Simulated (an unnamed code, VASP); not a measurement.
## SiS3: VASP beside the unnamed code

```
CELL_PARAMETERS angstrom
6.15983 0.00000 0.00000
-3.07991 5.33457 0.00000
0.00000 0.00000 4.76863
ATOMIC_POSITIONS crystal
Si 0.33333 0.66667 0.25000
Si 0.66667 0.33333 0.75000
S 0.79123 0.58246 0.25000
S 0.20877 0.79123 0.75000
S 0.41754 0.20877 0.25000
S 0.20877 0.41754 0.75000
S 0.79123 0.20877 0.25000
S 0.58246 0.79123 0.75000
```

Alike in both runs: functional r2SCAN; k mesh 6 × 6 × 8; occupations gaussian, width 0.1 eV; no spin polarisation.

The unnamed code relaxed the structure, and its values are those at the end. VASP's run is a single point on that final structure, the one shown.

|  | VASP | unnamed code |
| --- | --- | --- |
| version | VASP 6.6.1 | unnamed code |
| potentials or method | VASP PAW PBE potentials, release 64 (Si, S) | scalar-relativistic, plane waves, PAW |
| plane-wave cutoff (eV) | 520 | 500 |
| valence electrons in the cell | 44 | 44 |

```csv
,VASP,unnamed code,unnamed code less VASP
gap on the k mesh at the Fermi level (eV),none,none,-
pressure (GPa),-0.3,0.0,+0.30
rms of the force components (eV/Å),0.046,0.001,-0.0456
```

VASP's potentials were made for PBE, not for r2SCAN. A gap of «none» marks a metal or a gap that the smearing closes.

Run times:

|  | VASP | unnamed code |
| --- | --- | --- |
| wall time | not given | 51 s |
| run on | 1 core | 1 thread |
| processor | Intel Xeon 6975P-C (Granite Rapids) | Intel Xeon 6975P-C (Granite Rapids) |
| launch command | `mpirun -np 1 vasp_std > vasp.out` | `dft run input.yaml --threads 1 --pin off --max-ram 2560MiB --backend cpu --events-out ev --progress --plain --runs-dir out` |

Each time is that of a single run on a shared host, so it is rough. The unnamed code's time covers its whole relaxation, of 6 steps. The unnamed code was a development build.
